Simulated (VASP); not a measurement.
Wanted: the native input for a VASP 6.6.1 run.

- Task: single point
- Functional: PBEsol
- Potentials or basis: VASP PAW PBE potentials, release 64 (Tl_d)
- Cutoff: 500 eV
- k mesh: 11 × 11 × 11
- Occupations: fermi-dirac, width 0.1 eV
- Spin: no spin polarisation
- Dipole correction: no
- Further INCAR settings: ALGO = Normal; EDIFF = 1e-06; NBANDS = 26

The structure of Tl lies in POSCAR:

```
Tl
1.0
    1.7810518500      1.0282907600      8.2404167900
   -1.7810518500      1.0282907600      8.2404167900
    0.0000000000     -2.0565815200      8.2404167900
Tl
3
Direct
    0.0000000000      0.0000000000      0.0000000000
    0.2209406600      0.2209406600      0.2209406600
    0.7790593400      0.7790593400      0.7790593400
```

The input as run:

INCAR

```
PREC = Accurate
ENCUT = 500
EDIFF = 1E-6
ISMEAR = -1
SIGMA = 0.1
LREAL = False
LASPH = True
NELM = 120
ALGO = Normal
ISIF = 2
LWAVE = False
LCHARG = False
GGA = PS
NBANDS = 26
GGA_COMPAT = False
```

KPOINTS

```
regular mesh
0
Gamma
  11 11 11
```

Potentials or basis: VASP PAW PBE potentials, release 64 (Tl_d).

Run with:

```sh
$ cat potpaw_PBE.64/Tl_d/POTCAR > POTCAR
$ mpirun -np 1 vasp_std > vasp.out
```

Results of the run:

The pressure is -1.7 GPa. The largest force is 0.006 eV/Å and the band gap on the k mesh is zero (an odd number of electrons rules out a gap without spin polarisation).

Caveat: the PAW data sets were made with another functional, which shifts forces and pressure a little; spin-orbit coupling is left out, which moves the levels of the heavy elements.

Run time: 21 min on 1 thread of Intel(R) Xeon(R) Processor (Emerald Rapids) (shared host), peak memory 0.68 GiB.
